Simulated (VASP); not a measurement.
# V (P6/mmm) in VASP: single point with PBE

Aim: the single point of V with PBE.

All numbers are computed with VASP 6.6.1; they aren't measurements. Logs are shortened: lines on timing, memory, paths and dates and some standing lists are left out, and cuts for length are marked.

## 1. The cell of the first run

The structure is hexagonal, space group P6/mmm (No. 191). Conventional cell: a = 4.452 Å, b = 4.452 Å, c = 2.390 Å, α = 90.00°, β = 90.00°, γ = 120.00°. Within 3.2 Å of V (site symmetry 6/mmm) lie 14 V at 2.39 to 2.83 Å. Within 3.2 Å of V (site symmetry -6m2) lie 11 V at 2.39 to 2.83 Å.

This isn't the form of V at room conditions, which is bcc.

## 2. Single point, PBE

POSCAR reads:

```
V
1.0
    4.4522008663      0.0000000000      0.0000000000
   -2.2261004331      3.8557190529      0.0000000000
    0.0000000000      0.0000000000      2.3895270998
V
3
Direct
    0.0000000000      0.0000000000      0.0000000000
    0.3333333333      0.6666666667      0.5000000000
    0.6666666667      0.3333333333      0.5000000000
```

INCAR.step1 reads:

```
SYSTEM = V
ALGO = Normal ; EDIFF = 1E-7
ENCUT = 520 ; GGA = PE
ISIF = 2 ; ISMEAR = -1
LASPH = .TRUE. ; LCHARG = .TRUE.
LMAXMIX = 4 ; LREAL = .FALSE.
LWAVE = .FALSE. ; NBANDS = 26
NELM = 60 ; PREC = Accurate
SIGMA = 0.08
```

KPOINTS.step1 reads:

```
k-points
0
G
  8 8 12
  0 0 0
```

INCAR.step2 reads:

```
SYSTEM = V
ALGO = Normal ; EDIFF = 1E-7
ENCUT = 520 ; GGA = PE
ICHARG = 11 ; ISIF = 2
ISMEAR = -5 ; LASPH = .TRUE.
LCHARG = .FALSE. ; LMAXMIX = 4
LORBIT = 10 ; LREAL = .FALSE.
LWAVE = .FALSE. ; NBANDS = 26
NEDOS = 1001 ; NELM = 60
PREC = Accurate ; SIGMA = 0.08
```

KPOINTS.step2 reads:

```
k-points
0
G
  12 12 18
  0 0 0
```

Potentials or basis: VASP PAW PBE potentials, release 64 (V_sv).

Command:

```bash
$ cat potpaw_PBE.64/V_sv/POTCAR > POTCAR
$ cp INCAR.step1 INCAR
$ cp KPOINTS.step1 KPOINTS
$ mpirun -np 1 vasp_std > vasp.out
$ cp INCAR.step2 INCAR
$ cp KPOINTS.step2 KPOINTS
$ mpirun -np 1 vasp_std > vasp.out
```

OUTCAR:

```text
SYSTEM = V
   EDIFF = 1E-7
   ENCUT = 520
   GGA = PE
   ICHARG = 11
   ISIF = 2
   ISMEAR = -5
   LASPH = .TRUE.
   LORBIT = 10
   LREAL = .FALSE.
   NELM = 60
   PREC = Accurate

 ion  position               nearest neighbor table
   1  0.000  0.000  0.000-   2 2.83   3 2.83   2 2.83   3 2.83   2 2.83   2 2.83   3 2.83   3 2.83
                             3 2.83   3 2.83   2 2.83   2 2.83
   2  0.333  0.667  0.500-   3 2.57   3 2.57   3 2.57   1 2.83   1 2.83   1 2.83   1 2.83   1 2.83
                             1 2.83
   3  0.667  0.333  0.500-   2 2.57   2 2.57   2 2.57   1 2.83   1 2.83   1 2.83   1 2.83   1 2.83
                             1 2.83

  LATTYP: Found a hexagonal cell.
 ALAT       =     4.4522008663
 C/A-ratio  =     0.5367069392

  Lattice vectors:

 A1 = (   4.4522008663,   0.0000000000,   0.0000000000)
 A2 = (  -2.2261004331,   3.8557190529,   0.0000000000)
 A3 = (   0.0000000000,   0.0000000000,   2.3895270998)

Analysis of symmetry for initial positions (statically):
=====================================================================
 Subroutine PRICEL returns:
 Original cell was already a primitive cell.

 Routine SETGRP: Setting up the symmetry group for a
 hexagonal supercell.

 Subroutine GETGRP returns: Found 24 space group operations
 (whereof 24 operations were pure point group operations)
 out of a pool of 24 trial point group operations.

The static configuration has the point symmetry D_6h.

Analysis of symmetry for dynamics (positions and initial velocities):
=====================================================================
 Subroutine PRICEL returns:
 Original cell was already a primitive cell.

 Routine SETGRP: Setting up the symmetry group for a
 hexagonal supercell.

 Subroutine GETGRP returns: Found 24 space group operations
 (whereof 24 operations were pure point group operations)
 out of a pool of 24 trial point group operations.

The dynamic configuration has the point symmetry D_6h.

 Subroutine INISYM returns: Found 24 space group operations
 (whereof 24 operations are pure point group operations),
 and found     1 'primitive' translations

----------------------------------------------------------------------------------------

                                     Primitive cell

  volume of cell :      41.0197

  direct lattice vectors                    reciprocal lattice vectors
     4.452200866  0.000000000  0.000000000     0.224608015  0.129677498  0.000000000
    -2.226100433  3.855719053  0.000000000     0.000000000  0.259354996  0.000000000
     0.000000000  0.000000000  2.389527100     0.000000000  0.000000000  0.418492847

  length of vectors
     4.452200866  4.452200866  2.389527100     0.259354996  0.259354996  0.418492847

  position of ions in fractional coordinates (direct lattice)
     0.000000000  0.000000000  0.000000000
     0.333333333  0.666666667  0.500000000
     0.666666667  0.333333333  0.500000000

  ion indices of the primitive-cell ions
   primitive index   ion index
                 1           1
                 2           2
                 3           3

----------------------------------------------------------------------------------------

 KPOINTS: k-points

Automatic generation of k-mesh.
 Grid dimensions read from file:
 generate k-points for:   12   12   18

 Generating k-lattice:

  Cartesian coordinates                     Fractional coordinates (reciprocal lattice)
     0.018717335  0.010806458  0.000000000     0.083333333  0.000000000  0.000000000
     0.000000000  0.021612916  0.000000000     0.000000000  0.083333333  0.000000000
     0.000000000  0.000000000  0.023249603     0.000000000  0.000000000  0.055555556

  Length of vectors
     0.021612916  0.021612916  0.023249603

  Shift w.r.t. Gamma in fractional coordinates (k-lattice)
     0.000000000  0.000000000  0.000000000

 TETIRR: Found   2637 inequivalent tetrahedra from    15552

 Subroutine IBZKPT returns following result:
 ===========================================

 Found    190 irreducible k-points:

 Following reciprocal coordinates:
            Coordinates               Weight
  0.000000  0.000000  0.000000      1.000000
  0.083333  0.000000  0.000000      6.000000
  0.166667  0.000000  0.000000      6.000000
  0.250000  0.000000  0.000000      6.000000
  0.333333  0.000000  0.000000      6.000000
  0.416667  0.000000  0.000000      6.000000
[... 16 lines left out ...]
  0.250000  0.000000  0.055556     12.000000
  0.333333  0.000000  0.055556     12.000000
 [... further k-points ...]
   k-points           NKPTS =    190   k-points in BZ     NKDIM =    190   number of bands    NBANDS=     26
   number of dos      NEDOS =   1001   number of ions     NIONS =      3
   total plane-waves  NPLWV =  23328
   dimension x,y,z NGX =    36 NGY =   36 NGZ =   18
   dimension x,y,z NGXF=    72 NGYF=   72 NGZF=   36
   ions per type =               3
   NGX,Y,Z   is equivalent  to a cutoff of  13.44, 13.44, 12.52 a.u.
   NGXF,Y,Z  is equivalent  to a cutoff of  26.88, 26.88, 25.05 a.u.
 SYSTEM =  V
   PREC   = accura    normal or accurate (medium, high low for compatibility)
   ISTART =      0    job   : 0-new  1-cont  2-samecut
   ICHARG =     11    charge: 1-file 2-atom 10-const
   ISPIN  =      1    spin polarized calculation?
   LNONCOLLINEAR =      F non collinear calculations
   LSORBIT =      F    spin-orbit coupling
   LASPH  =      T    aspherical Exc in radial PAW
   ENCUT  =  520.0 eV  38.22 Ry    6.18 a.u.   8.28  8.28  4.44*2*pi/ulx,y,z
   NELM   =     60;   NELMIN=  2; NELMDL=  0     # of ELM steps
   EDIFF  = 0.1E-06   stopping-criterion for ELM
   LREAL  =      F    real-space projection
   EDIFFG = 0.1E-05   stopping-criterion for IOM
   NSW    =      0    number of steps for IOM
   IBRION =     -1    ionic relax: 0-MD 1-quasi-New 2-CG
   NFREE  =      0    steps in history (QN), initial steepest desc. (CG)
   ISIF   =      2    stress and relaxation
   ISYM   =      2    0-nonsym 1-usesym 2-fastsym
   POTIM  = 0.5000    time-step for ionic-motion
   TEBEG  =    0.0;   TEEND  =   0.0 temperature during run
   PSTRESS=    0.0 pullay stress
   NELECT =      39.0000    total number of electrons
   NUPDOWN=      -1.0000    fix difference up-down
   EMIN   =  10.00;   EMAX   =-10.00  energy-range for DOS
   EFERMI =   0.00;   METHOD = LEGACY
   ISMEAR =    -5;   SIGMA  =   0.08  broadening in eV -4-tet -1-fermi 0-gaus
   EFERMI_NEDOS =   21; number of points for ismear=-14 and -15
   IALGO  =     38    algorithm
   IMIX   =      4    mixing-type and parameters
     AMIX     =   0.40;   BMIX     =  1.00
     AMIX_MAG =   1.60;   BMIX_MAG =  1.00
  volume/ion in A,a.u.               =      13.67        92.27
  Fermi-wavevector in a.u.,A,eV,Ry     =   1.609777  3.042037 35.257885  2.591381
  Thomas-Fermi vector in A             =   2.705433
   LORBIT       =     10    0 simple, 1 ext, 2 COOP (PROOUT), +10 PAW based schemes
   GGA     = PE    functional components
   LHFCALC =     F    Hartree Fock is set to
   AEXX    =    0.0000 exact exchange contribution
   IVDW    =     0    specifies the selected vdW correction
   LEPSILON=     F    determine dielectric tensor
   LRPA    =     F    only Hartree local field effects (RPA)
 non-spin polarized calculation
 Fermi weights with tetrahedron method with Bloechl corrections
  energy-cutoff  :      520.00
  volume of cell :       41.02
 maximum number of plane-waves:      1122
 NGX is ok and might be reduce to    36

 number of electron      38.9999989 magnetization

 Free energy of the ion-electron system (eV)
  ---------------------------------------------------
  ext. energy  EPLUGINS =         0.00000000
  ---------------------------------------------------
  free energy    TOTEN  =       -26.58290777 eV

  energy without entropy =      -26.58290777  energy(sigma->0) =      -26.58290777

 E-fermi :   9.7009     XC(G=0): -12.8041

 val. band max:        9.7242259044   @ k =   0.3333   0.1667   0.5000
 cond. band min:       9.6695957323   @ k =   0.0000   0.0000   0.5000
 fundamental gap:     -0.0546301721
 Fermi energy:         9.7009259573

 k-point     1 :       0.0000    0.0000    0.0000
  band No.  band energies     occupation
      1     -54.2425      2.00000
      2     -54.1080      2.00000
      3     -54.0495      2.00000
      4     -28.2181      2.00000
      5     -28.2181      2.00000
      6     -28.1167      2.00000
[... 18 lines left out ...]
     25      12.0485      0.00000
     26      12.0486      0.00000

 k-point     2 :       0.0833    0.0000    0.0000
  band No.  band energies     occupation
      1     -54.2392      2.00000
      2     -54.1091      2.00000
      3     -54.0517      2.00000
      4     -28.2469      2.00000
      5     -28.2384      2.00000
      6     -28.0846      2.00000
[... 18 lines left out ...]
     25      12.2177      0.00000
     26      12.2315      0.00000

 k-point     3 :       0.1667    0.0000    0.0000
  band No.  band energies     occupation
      1     -54.2299      2.00000
      2     -54.1123      2.00000
      3     -54.0581      2.00000
      4     -28.2945      2.00000
      5     -28.2596      2.00000
      6     -28.0273      2.00000
[... 18 lines left out ...]
     25      12.3904      0.00000
     26      12.4355      0.00000

 k-point     4 :       0.2500    0.0000    0.0000
  band No.  band energies     occupation
      1     -54.2152      2.00000
      2     -54.1175      2.00000
      3     -54.0678      2.00000
      4     -28.3379      2.00000
      5     -28.2573      2.00000
      6     -27.9680      2.00000
[... 18 lines left out ...]
     25      12.5595      0.00000
     26      12.6349      0.00000

 k-point     5 :       0.3333    0.0000    0.0000
  band No.  band energies     occupation
      1     -54.1969      2.00000
      2     -54.1251      2.00000
      3     -54.0788      2.00000
      4     -28.3714      2.00000
      5     -28.2270      2.00000
      6     -27.9185      2.00000
[... 18 lines left out ...]
     25      12.6673      0.00000
     26      12.7187      0.00000

 k-point     6 :       0.4167    0.0000    0.0000
  band No.  band energies     occupation
      1     -54.1772      2.00000
      2     -54.1362      2.00000
      3     -54.0875      2.00000
      4     -28.3925      2.00000
      5     -28.1706      2.00000
      6     -27.9934      2.00000
[... 427 lines left out ...]
 k-point    21 :       0.0833    0.0000    0.0556
  band No.  band energies     occupation
      1     -54.2324      2.00000
      2     -54.1040      2.00000
      3     -54.0459      2.00000
      4     -28.2410      2.00000
      5     -28.2325      2.00000
      6     -28.0786      2.00000
[... 18 lines left out ...]
     25      12.1726      0.00000
     26      12.1823      0.00000

 k-point    22 :       0.1667    0.0000    0.0556
  band No.  band energies     occupation
      1     -54.2231      2.00000
      2     -54.1071      2.00000
      3     -54.0523      2.00000
      4     -28.2877      2.00000
      5     -28.2531      2.00000
      6     -28.0223      2.00000
[... 18 lines left out ...]
     25      12.3581      0.00000
     26      12.3858      0.00000

 k-point    23 :       0.2500    0.0000    0.0556
  band No.  band energies     occupation
      1     -54.2086      2.00000
      2     -54.1122      2.00000
      3     -54.0620      2.00000
      4     -28.3306      2.00000
      5     -28.2508      2.00000
      6     -27.9640      2.00000
[... 18 lines left out ...]
     25      12.5437      0.00000
     26      12.5764      0.00000

 k-point    24 :       0.3333    0.0000    0.0556
  band No.  band energies     occupation
      1     -54.1904      2.00000
      2     -54.1196      2.00000
      3     -54.0730      2.00000
      4     -28.3637      2.00000
      5     -28.2209      2.00000
      6     -27.9166      2.00000
[... 18 lines left out ...]
     25      12.5333      0.00000
     26      12.7226      0.00000

 [... further k-points ...]

------------------------ aborting loop because EDIFF is reached ----------------------------------------

  FORCE on cell =-STRESS in cart. coord.  units (eV):
  Direction    XX          YY          ZZ          XY          YZ          ZX
  --------------------------------------------------------------------------------------
  -------------------------------------------------------------------------------------
  Total       -0.4241799     -0.4241799     -0.1608471     -0.0000000      0.0000000      0.0000000
  in kB      -16.5679442    -16.5679442     -6.2824893     -0.0000000      0.0000000      0.0000000
  external PRESSURE =     -13.1394593 kB  Pullay stress =       0.0000000 kB

 VOLUME and BASIS-vectors are now :
 -----------------------------------------------------------------------------
  energy-cutoff  :      520.00
  volume of cell :       41.02
      direct lattice vectors                 reciprocal lattice vectors
     4.452200866  0.000000000  0.000000000     0.224608015  0.129677498  0.000000000
    -2.226100433  3.855719053  0.000000000     0.000000000  0.259354996  0.000000000
     0.000000000  0.000000000  2.389527100     0.000000000  0.000000000  0.418492847

 POSITION                                       TOTAL-FORCE (eV/Angst)
 -----------------------------------------------------------------------------------
      0.00000      0.00000      0.00000        -0.000000      0.000000      0.000000
     -0.00000      2.57048      1.19476        -0.000000      0.000000      0.000000
      2.22610      1.28524      1.19476         0.000000     -0.000000      0.000000
 -----------------------------------------------------------------------------------
    total drift:                               -0.000000      0.000000     -0.000000

  FREE ENERGIE OF THE ION-ELECTRON SYSTEM (eV)
  ---------------------------------------------------
  free  energy   TOTEN  =       -26.5829077700 eV

  energy  without entropy=      -26.5829077700  energy(sigma->0) =      -26.58290777

 total charge

# of ion       s       p       d       tot
------------------------------------------
    1        2.332   6.232   3.058  11.622
    2        2.340   6.210   3.125  11.675
    3        2.340   6.210   3.125  11.675
--------------------------------------------------
tot          7.013  18.652   9.307  34.972
```

Wall time 97 s (1 thread of Intel Xeon 6975P-C (Granite Rapids), shared host); peak memory 0.26 GiB.

Results:

| Quantity | Value |
| --- | --- |
| Valence electrons inside the program's atomic spheres | V 11.62, 11.68 (each value once) |
